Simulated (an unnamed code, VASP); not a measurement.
ZrAgO4 in VASP and in the unnamed code

```
CELL_PARAMETERS angstrom
3.66651 0.00000 0.00000
0.00000 3.66651 0.00000
0.00000 0.00000 5.19302
ATOMIC_POSITIONS crystal
Zr 0.00000 0.00000 0.00000
Ag 0.50000 0.50000 0.50000
O 0.50000 0.00000 0.23675
O 0.00000 0.50000 0.76325
O 0.50000 0.00000 0.76325
O 0.00000 0.50000 0.23675
```

Alike in both runs: functional PBE; k mesh 6 × 6 × 4; occupations gaussian, width 0.1 eV; no spin polarisation.

The unnamed code relaxed the structure, and its values are those at the end. VASP's run is a single point on that final structure, the one shown.

```csv
,VASP,unnamed code
version,VASP 6.6.1,unnamed code
potentials or method,"VASP PAW PBE potentials, release 64 (Zr_sv, Ag, O)","scalar-relativistic, plane waves, PAW"
plane-wave cutoff (eV),520,420
valence electrons in the cell,47,55
```

The unnamed code gave:

- gap on the k mesh at the Fermi level (eV): none
- pressure (GPa): 0.0

Which values does VASP return?

gap on the k mesh at the Fermi level (eV): none; pressure (GPa): 0.1.

A gap of «none» marks a metal or a gap that the smearing closes. With one functional, cell and mesh, what is left measures potentials, basis and numerics. VASP's potentials hold 47 valence electrons a cell and the unnamed code's 55, so a difference there can come from the potentials and not from the codes.

Time and hardware:

- unnamed code: 25 s of wall time on 1 thread of an Intel Xeon Platinum 8488C (Sapphire Rapids), started by `dft run input.yaml --threads 1 --pin off --max-ram 2048MiB --backend cpu --events-out ev --progress --plain --runs-dir out`.

Each run was timed once on a host shared with other jobs, which can slow it. The unnamed code's time covers its whole relaxation, of 6 steps. The unnamed code was a development build.
